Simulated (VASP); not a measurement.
BN: elastic constants with LDA

The system is BN.

```
CELL_PARAMETERS angstrom
0.00000 1.77477 1.77477
1.77477 0.00000 1.77477
1.77477 1.77477 0.00000
ATOMIC_POSITIONS crystal
B 0.00000 0.00000 0.00000
N 0.75000 0.75000 0.75000
```

```yaml
Program: VASP 6.6.1
Task: elastic constants
Functional: LDA
Potentials_or_basis: VASP PAW LDA potentials, release 64 (B, N)
Cutoff: 600 eV
k_mesh: 12 × 12 × 12
Occupations: gaussian, width 0.01 eV
Spin: no spin polarisation
Dipole_correction: no
Ions_in_elastic_constants: relaxed
Further_INCAR_settings: ALGO = Normal; EDIFF = 1e-08; IBRION = 6; POTIM = 0.015; NSW = 1; ISIF = 3
```

```
Elastic constants C11, C12, C44                         : 875, 228, 505 GPa
Voigt bulk modulus                                      : 444 GPa
Highest phonon frequency at Γ, LO-TO splitting left out : 1105 cm⁻¹
```

Phonon frequencies in cm⁻¹ (negative: imaginary):
| q point | frequencies |
| --- | --- |
| (0.000, 0.000, 0.000) | 0 0 0 1105 1105 1105 |

Elastic tensor in Voigt notation (GPa, in the Cartesian axes of the cell as first typed):
```
875 228 228   0   0   0
228 875 228   0   0   0
228 228 875   0   0   0
  0   0   0 505   0   0
  0   0   0   0 505   0
  0   0   0   0   0 505
```

Clamped-ion elastic tensor (GPa):
```
875 228 228   0   0   0
228 875 228   0   0   0
228 228 875   0   0   0
  0   0   0 515   0   0
  0   0   0   0 515   0
  0   0   0   0   0 515
```

Wall time 2.5 min on 1 thread of AMD EPYC 9R45 96-Core Processor (Zen 5) (shared host), peak memory 0.19 GiB.

On the elastic constants: the cell is under a pressure of 11.8 GPa, the mean of the first three numbers on the first "in kB" line of OUTCAR. With IBRION = 6, VASP's tables follow a convention in which the nine constants of the upper-left block (C11, C12, …, C33) lack the cell's pressure, while stability, moduli and sound speeds follow from the slopes of stress against strain, which include it. So 11.8 GPa was added to those nine, and the others, such as C44, are unchanged. That makes C11 875 GPa in place of 863, and the Voigt bulk modulus 444 GPa in place of 432.

Caveat: the cell is under stress, which shifts elastic constants.
